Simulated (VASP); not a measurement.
Here is a VASP 6.6.1 calculation.

File INCAR:

```
PREC = Accurate ; ENCUT = 520
EDIFF = 1E-6 ; ISMEAR = -1
SIGMA = 0.01 ; LREAL = Auto
LASPH = True ; NELM = 120
ALGO = Normal ; ISIF = 2
LWAVE = False ; LCHARG = False
GGA = PE ; NELECT = 130.0
NBANDS = 88 ; GGA_COMPAT = False
```

File KPOINTS:

```
regular mesh
0
Gamma
  1 1 1
```

File POSCAR:

```
AlSi16C16
1.0
    6.1879230300      0.0000000600      0.0000000000
   -3.0939615600      5.3588985100      0.0000000000
    0.0000000000      0.0000000000     10.1287833600
Si C Al
16 16 1
Direct
    0.3368113799      0.1622663647      0.9552910410
    0.1661271871      0.3329738353      0.4335582907
   -0.0100961212     -0.0194976634      0.6775242155
   -0.0038988922     -0.0070421188      0.1895323389
    0.3368389408      0.6743911968      0.9552963723
    0.1678348602      0.8338345990      0.4351460430
   -0.0101017946      0.5092270353      0.6775130592
   -0.0038927891      0.5029783630      0.1895252304
    0.8247591736      0.1622926706      0.9552500687
    0.6652581918      0.3312712411      0.4351454507
    0.4994794583     -0.0003366419      0.6865271724
    0.4994702182     -0.0003467186      0.1993965048
    0.8328262804      0.6663262876      0.9526598267
    0.6652699876      0.8338304881      0.4351493011
    0.5186268413      0.5092128473      0.6775125655
    0.5061524290      0.5029917929      0.1895210838
    0.3308743847      0.1682235591      0.7508960089
    0.1661084757      0.3329671175      0.2463067785
   -0.0010585188     -0.0013920771      0.4961251338
   -0.0009212079     -0.0010828718      0.0012035009
    0.3308916579      0.6624872581      0.7508929483
    0.1682103505      0.8340215777      0.2508094911
   -0.0010622823      0.5001544618      0.4961157546
   -0.0009055761      0.5000005122      0.0011955039
    0.8366620631      0.1682446398      0.7508990695
    0.6650724407      0.3308890730      0.2508131441
    0.4994651517     -0.0003487713      0.4998473973
    0.4995000491     -0.0003235796      0.0094419040
    0.8327998535      0.6663141583      0.7471217155
    0.6650749253      0.8340185864      0.2508172907
    0.5004904854      0.5001615472      0.4961247389
    0.5002216889      0.5000173011      0.0011945166
    0.1661820673      0.3330150752      0.8211388974
```

Potentials or basis: VASP PAW PBE potentials, release 64 (Si, C, Al).

Launch:

```bash
$ cat potpaw_PBE.64/Si/POTCAR potpaw_PBE.64/C/POTCAR potpaw_PBE.64/Al/POTCAR > POTCAR
$ mpirun -np 1 vasp_gam > vasp.out
```

Task: What does it give for the largest force?

Result: 0.023 eV/Å.

Forces in eV/Å, atoms in the order of the input:
```
Si  -0.002  0.003 -0.003
Si  -0.002 -0.001 -0.001
Si  -0.001  0.007 -0.004
Si   0.001  0.011  0.012
Si   0.001 -0.004 -0.004
Si  -0.006 -0.004  0.012
Si   0.007 -0.005 -0.003
Si   0.009 -0.005  0.013
Si   0.000  0.001 -0.001
Si   0.001  0.005  0.010
Si   0.001 -0.001  0.010
Si  -0.001  0.000 -0.004
Si  -0.003 -0.002  0.001
Si   0.004 -0.003  0.011
Si  -0.009 -0.003  0.000
Si  -0.012 -0.008  0.012
C    0.019 -0.013 -0.003
C    0.006  0.005 -0.005
C    0.003  0.004  0.013
C    0.003  0.004 -0.011
C   -0.002  0.021 -0.003
C   -0.008 -0.006 -0.011
C    0.004  0.000  0.014
C    0.005  0.002 -0.010
C   -0.018 -0.010 -0.002
C   -0.001  0.009 -0.013
C    0.001  0.001 -0.008
C   -0.002  0.000 -0.018
C    0.004  0.002 -0.005
C    0.008 -0.005 -0.013
C   -0.003 -0.002  0.020
C   -0.002 -0.002 -0.008
Al  -0.002  0.000  0.001
```

Caveat: the k points lie up to 1.17 Å⁻¹ apart, too coarse for converged energies, forces and pressures; the cell carries a net charge on a neutralising background, which shifts energy and pressure.

Timing: the PBE single point behind this (33 atoms in its input) took 2.9 min of wall time on one MPI rank of Intel Xeon 8259CL. The host was shared, so the time is rough.
